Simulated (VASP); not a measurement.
Set up this calculation in VASP 6.6.1, as the native input.

| Quantity | Value |
| --- | --- |
| Task | relaxation of cell and atoms |
| Functional | PBEsol |
| Potentials or basis | VASP PAW PBE potentials, release 64 (Mg) |
| Cutoff | 600 eV |
| k mesh | 12 × 12 × 8 |
| Occupations | fermi-dirac, width 0.15 eV |
| Spin | no spin polarisation |
| Dipole correction | no |
| Further INCAR settings | ALGO = Normal; EDIFF = 1e-07; IBRION = 2; EDIFFG = -0.001; NSW = 80; ISIF = 3 |

The structure of Mg lies in POSCAR:

```
Mg
1.0
    3.1925957490      0.0000000000      0.0000000000
   -1.5962978745      2.7648690227      0.0000000000
    0.0000000000      0.0000000000      5.0942240221
Mg
2
Direct
    0.3333333333      0.6666666667      0.2500000000
    0.6666666667      0.3333333333      0.7500000000
```

The input as run:

INCAR

```
ALGO = Normal
EDIFF = 1E-7
EDIFFG = -0.001
ENCUT = 600
GGA = PS
GGA_COMPAT = False
IBRION = 2
ISIF = 3
ISMEAR = -1
LASPH = True
LCHARG = False
LREAL = False
LWAVE = False
NELM = 120
NELMIN = 4
NSW = 80
PREC = Accurate
SIGMA = 0.15
```

KPOINTS

```
k-points
0
Gamma
  12 12 8
```

Potentials or basis: VASP PAW PBE potentials, release 64 (Mg).

Run with:

```bash
$ cat potpaw_PBE.64/Mg/POTCAR > POTCAR
$ mpirun -np 1 vasp_std > vasp.out
```

It gave:

```json
{
  "Relaxed volume": "22.53 Å³/atom",
  "Relaxed cell": "a = 3.188 Å, b = 3.188 Å, c = 5.119 Å, α = 90.00°, β = 90.00°, γ = 120.00°",
  "Space group after relaxing (to 0.1 Å)": "P6_3/mmc (No. 194)",
  "Energy gained by relaxing": "0.1 meV/atom",
  "Ionic steps": "6",
  "Pressure after relaxing": "0.0 GPa",
  "Band gap on the k mesh": "zero (bands 2 and 3 overlap by 2.11 eV)"
}
```

Caveat: the PAW data sets were made with another functional, which shifts forces and pressure a little.

Run time: 49 s on 1 thread of Intel Xeon 8481C, with other jobs on the host, peak memory 0.2 GiB.
